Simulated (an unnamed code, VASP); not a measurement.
**Two plane-wave programs on Ir**

```
Ir
1.0
     0.00000    1.93091    1.93091
     1.93091    0.00000    1.93091
     1.93091    1.93091    0.00000
Ir
1
Direct
  0.00000 0.00000 0.00000
```

Alike in both runs: task single point; functional LDA; k mesh 23 × 23 × 23; occupations fermi-dirac, width 0.05 eV; collinear spin.

|  | VASP | unnamed code |
| --- | --- | --- |
| version | VASP 6.6.1 | unnamed code |
| potentials or method | VASP PAW LDA potentials, release 64 (Ir_sv_GW) | plane waves (420 eV) with PAW, scalar-relativistic |
| plane-wave cutoff (eV) | 560 | 420 |
| valence electrons in the cell | 17 | 17 |

```csv
,VASP,unnamed code,unnamed code less VASP
pressure (GPa),-15.1,-14.6,+0.46
net moment per atom (μB),0.00,0.00,0.000
```

The unnamed code warns that its potentials were made for another functional, while VASP's fit it. LDA's correlation is that of Perdew and Zunger in VASP and of Perdew and Wang (1992) in the unnamed code. The unnamed code's warnings: seeded moment not kept.

Spin-orbit coupling is off throughout.
